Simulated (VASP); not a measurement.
CdH2O2: single point with LDA

CdH2O2:

```
Cd H O
1.0
     3.59571    0.00000    0.00000
    -1.79786    3.11398    0.00000
     0.00000    0.00000    4.74888
Cd H O
1 2 2
Direct
  0.00000 0.00000 0.00000
  0.66667 0.33333 0.55096
  0.33333 0.66667 0.44904
  0.66667 0.33333 0.75937
  0.33333 0.66667 0.24063
```

| Item | Value |
| --- | --- |
| Program | VASP 6.6.1 |
| Task | single point |
| Functional | LDA |
| Potentials or basis | VASP PAW LDA potentials, release 64 (Cd, H, O) |
| Cutoff | 600 eV |
| k mesh | 6 × 6 × 4 |
| Occupations | gaussian, width 0.01 eV |
| Spin | no spin polarisation |
| Dipole correction | no |
| Further INCAR settings | ALGO = Normal; EDIFF = 1e-06; NBANDS = 21 |

```
Pressure               : -9.8 GPa
Largest force          : 0.370 eV/Å
Band gap on the k mesh : 1.37 eV (least direct gap 1.71 eV)
```

Forces in eV/Å, atoms in the order of the input:
```
Cd   0.000  0.000  0.000
H    0.000  0.000  0.247
H    0.000  0.000 -0.247
O    0.000  0.000  0.370
O    0.000  0.000 -0.370
```

Stress tensor (GPa, compression positive):
```
-9.91  0.00  0.00
 0.00 -9.91  0.00
 0.00  0.00 -9.56
```

Levels at points of the mesh, in eV from the valence-band top:
```tsv
k point	band 9	band 10	band 11	band 12	band 13	band 14	band 15	band 16	band 17	band 18
(0.00, 0.00, 0.00)	-3.92	-0.88	-0.88	-0.34	-0.34	1.37	6.01	9.32	12.26	12.26
(0.50, 0.00, 0.00)	-3.49	-2.91	-2.21	-1.96	0.00	5.94	6.09	8.47	10.09	10.54
(0.00, 0.00, 0.50)	-4.84	-1.11	-1.11	-0.08	-0.08	3.85	4.09	10.63	10.79	12.20
(0.50, 0.00, 0.50)	-4.02	-2.15	-1.99	-1.54	-0.46	5.46	6.70	8.53	8.92	9.96
```

Run time: 28 s on 1 thread of Intel Xeon 8481C, with other jobs on the host, peak memory 0.17 GiB.

Caveat: the cell stands under tension. A k mesh can miss the band edges.
